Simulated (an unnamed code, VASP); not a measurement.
**BiTe in VASP and in the unnamed code**

POSCAR

```
BiTe
1.0
    0.0000000000      3.5728144313      3.5728144313
    3.5728144313      0.0000000000      3.5728144313
    3.5728144313      3.5728144313      0.0000000000
Bi Te
1 1
Direct
    0.0000000000      0.0000000000      0.0000000000
    0.2500000000      0.2500000000      0.2500000000
```

The input INCAR.step1:

```
PREC = Accurate
ENCUT = 520
ISMEAR = 0
SIGMA = 0.05
LREAL = False
LASPH = True
NELM = 100
NBANDS = 18
GGA = PE
ALGO = Normal
EDIFF = 1E-4
LWAVE = True
LCHARG = False
```

INCAR.step2

```
PREC = Accurate
ENCUT = 520
EDIFF = 1E-7
ISMEAR = 0
SIGMA = 0.05
LREAL = False
LASPH = True
NELM = 100
ALGO = Normal
ISIF = 2
LWAVE = False
LCHARG = True
METAGGA = R2SCAN
LMIXTAU = True
LELF = True
LVHAR = True
NBANDS = 18
ISTART = 1
```

KPOINTS

```
Automatic mesh
0
Gamma
  8 8 8
```

Input for the unnamed code:

```yaml
crystal:
  lattice:
    - [0.0, 3.5728144313, 3.5728144313]
    - [3.5728144313, 0.0, 3.5728144313]
    - [3.5728144313, 3.5728144313, 0.0]
  atoms:
    - { symbol: Bi, position: [0.0, 0.0, 0.0] }
    - { symbol: Te, position: [0.25, 0.25, 0.25] }
basis:
  ecutwfc: 500
  ecutrho_ratio: 4
kpoints:
  mp_grid: { grid: [8, 8, 8] }
hamiltonian:
  xc: r2scan
scf:
  occupations: { method: gaussian, width: 0.05 }
output:
  forces: true
  stress: true
  eigenvalues: true
```

Alike in both runs: task single point; functional r2SCAN; k mesh 8 × 8 × 8; occupations gaussian, width 0.05 eV; no spin polarisation.

|  | VASP | unnamed code |
| --- | --- | --- |
| version | VASP 6.6.1 | unnamed code |
| potentials or method | VASP PAW PBE potentials, release 64 (Bi_d, Te) | scalar-relativistic, plane waves, PAW |
| plane-wave cutoff (eV) | 520 | 500 |
| valence electrons in the cell | 21 | 31 |

|  | VASP | unnamed code | unnamed code less VASP |
| --- | --- | --- | --- |
| gap on the k mesh at the Fermi level (eV) | none | none | - |
| pressure (GPa) | 0.6 | 0.6 | +0.02 |

VASP's potentials were made for PBE, not for r2SCAN. A gap of «none» marks a metal or a gap that the smearing closes. VASP's potentials hold 21 valence electrons a cell and the unnamed code's 31, so a difference there can come from the potentials and not from the codes.

Spin-orbit coupling is off throughout.

How long it took:

- unnamed code: 6.4 s of wall time on 2 threads of an Arm Neoverse V1, started by `dft run input.yaml --threads 2 --pin off --max-ram 2662MiB --backend cpu --events-out ev --progress --plain --runs-dir out`.

Each time is that of a single run on a shared host, so it is rough. A run may also have computed things that aren't shown. The unnamed code was a development build.
